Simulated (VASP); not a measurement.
Wanted: the native input for a VASP 6.6.1 run.

- Task: relaxation of cell and atoms
- Functional: PBE
- Potentials or basis: VASP PAW PBE potentials, release 64 (Si, Se)
- Cutoff: 500 eV
- k mesh: 12 × 12 × 4
- Occupations: gaussian, width 0.1 eV
- Spin: no spin polarisation
- Dipole correction: no
- Further INCAR settings: ALGO = Normal; EDIFF = 1e-07; IBRION = 2; EDIFFG = -0.01; NSW = 100; ISIF = 3

The structure of Si2Se lies in POSCAR:

```
Si2Se
1.0
    3.4942756651     -1.8534302776      0.0000000000
    3.4942756651      1.8534302776      0.0000000000
   -2.5146815440      0.0000000000      9.5899507140
Si Se
4 2
Direct
    0.3246751884      0.3246751884      0.4438392559
    0.3218101206      0.3218101206      0.9604105412
    0.6753248116      0.6753248116      0.5561607441
    0.6781898794      0.6781898794      0.0395894588
    0.8706424774      0.8706424774      0.2739916835
    0.1293575226      0.1293575226      0.7260083165
```

These files were run (other wordings do the same):

INCAR

```
SYSTEM = Si2Se
PREC = Accurate ; ENCUT = 500
EDIFF = 1E-7 ; ISMEAR = 0
SIGMA = 0.1 ; LREAL = .False.
LASPH = .True. ; NELM = 120
ALGO = Normal ; ISIF = 3
LWAVE = .False. ; LCHARG = .False.
GGA = PE ; IBRION = 2
NSW = 100 ; EDIFFG = -0.01
GGA_COMPAT = .False. ; NELMIN = 4
```

KPOINTS

```
regular mesh
0
Gamma
  12 12 4
  0 0 0
```

Potentials or basis: VASP PAW PBE potentials, release 64 (Si, Se).

Launch:

```bash
$ cat potpaw_PBE.64/Si/POTCAR potpaw_PBE.64/Se/POTCAR > POTCAR
$ mpirun -np 1 vasp_std > vasp.out
```

It gave:

The relaxed volume is 20.74 Å³/atom. The relaxed cell is a = 3.951 Å, b = 3.951 Å, c = 9.910 Å, α = 102.84°, β = 102.84°, γ = 56.22°, the space group after relaxing (to 0.1 Å) is C2/m (No. 12) and the energy gained by relaxing is 0.2 meV/atom. The ionic steps are 6 and the pressure after relaxing is 0.0 GPa. The largest force after relaxing is 0.008 eV/Å. The band gap on the k mesh is zero (bands 14 and 15 overlap by 0.53 eV).

Wall time 8.3 min on 1 thread of Intel(R) Xeon(R) 6975P-C (Granite Rapids), on a shared host, peak memory 0.48 GiB.
